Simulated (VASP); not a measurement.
The system is ThP.

```
Th P
1.0
     0.00000    2.88739    2.88739
     2.88739    0.00000    2.88739
     2.88739    2.88739    0.00000
Th P
1 1
Cartesian
  2.8874 2.8874 2.8874
  0.0000 0.0000 0.0000
```

Base run:

| Property | Result |
| --- | --- |
| Program | VASP 6.6.1 |
| Functional | LDA |
| Potentials or basis | VASP PAW LDA potentials, release 64 (Th, P) |
| Cutoff | 500 eV |
| k mesh | 10 × 10 × 10 |
| Occupations | gaussian, width 0.05 eV |
| Spin | no spin polarisation |
| Hubbard terms | Th f U = 8.0 eV |

Its results: band gap on the k mesh zero (an odd number of electrons rules out a gap without spin polarisation); pressure 4.6 GPa.

**Question.** The run is repeated on the same cell with these changes: hubbard terms from Th f U = 8.0 eV to none. What comes out?

**Answer.** Band gap on the k mesh zero (an odd number of electrons rules out a gap without spin polarisation); pressure 0.2 GPa.

Caveats: spin-orbit coupling is left out, which moves the levels of the heavy elements; an odd number of electrons without spin polarisation forces a metal; a magnetic or distorted state may lie lower; the cell stands under pressure (at least some runs); U without spin polarisation on a metal has little footing (at least some runs); the U is typed as a test and isn't derived for this compound (at least some runs).

Wall-clock times with 2 atoms in the input: LDA+U single point, 21 s; LDA single point, 22 s. They ran on one MPI rank of Intel Xeon 6975P-C (Granite Rapids). Launch command: `mpirun -np 1 vasp_std > vasp.out`. The times give a sense of scale, and aren't a controlled comparison. The hosts were shared with other jobs.
